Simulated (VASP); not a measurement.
Write the native input for VASP 6.6.1 that does the following.

| Property | Result |
| --- | --- |
| Task | single point |
| Functional | PBE |
| Potentials or basis | VASP PAW PBE potentials, release 64 (Mg, O) |
| Cutoff | 520 eV |
| k mesh | 3 × 3 × 3 |
| Occupations | gaussian, width 0.02 eV |
| Spin | no spin polarisation |
| Dipole correction | no |
| Further INCAR settings | ALGO = Normal; EDIFF = 1e-06; NBANDS = 47 |

The structure of Mg9O8 (a cell with a defect) lies in POSCAR:

```
Mg9O8
1.0
    0.0000000000      4.0150000000      4.0150000000
    4.0150000000      0.0000000000      4.0150000000
    4.0150000000      4.0150000000      0.0000000000
Mg O
9 8
Direct
   -0.0216250311      0.0647679950     -0.0204095890
   -0.0013544209      0.0009210461      0.5012366127
   -0.0217655044      0.4789136986     -0.0206539228
   -0.0216783313      0.4790569116      0.5653859278
    0.5003886675      0.0009772105     -0.0007079701
    0.5003372354      0.0009424658      0.5012296389
    0.5643357410      0.4790012453     -0.0205242839
    0.5003347447      0.4991666252      0.5012767123
    1.1248412204      0.6251550436      1.1258586550
    0.2542009963      0.2381312578      0.2546044832
    0.2786337484      0.2408947696      0.7412504359
    0.2539790785      0.7543775841      0.2546348692
    0.2540357410      0.7544706102      0.7387346202
    0.7402156912      0.2408615193      0.2799312578
    0.7403042341      0.2408840598      0.7413505604
    0.7377891656      0.7545413450      0.2546414695
    0.7402566625      0.7794170610      0.7412110834
```

The input as run:

INCAR

```
  PREC = Accurate
  ENCUT = 520
  EDIFF = 1E-6
  ISMEAR = 0
  SIGMA = 0.02
  LREAL = False
  LASPH = True
  NELM = 120
  ALGO = Normal
  ISIF = 2
  LWAVE = False
  LCHARG = False
  GGA = PE
  NBANDS = 47
  GGA_COMPAT = False
```

KPOINTS

```
regular mesh
0
Gamma
  3 3 3
```

Potentials or basis: VASP PAW PBE potentials, release 64 (Mg, O).

The run is started by

```console
$ cat potpaw_PBE.64/Mg/POTCAR potpaw_PBE.64/O/POTCAR > POTCAR
$ mpirun -np 1 vasp_std > vasp.out
```

Results of the run:

* Pressure: 91.0 GPa
* Largest force: 0.086 eV/Å
* Band gap on the k mesh: zero (bands 33 and 34 overlap by 0.56 eV)

Caveat: the k points lie up to 0.45 Å⁻¹ apart, too coarse for converged energies and pressures of a metal.

Run time: 2.3 min on 1 thread of Intel Xeon 8481C, with other jobs on the host, peak memory 0.27 GiB.
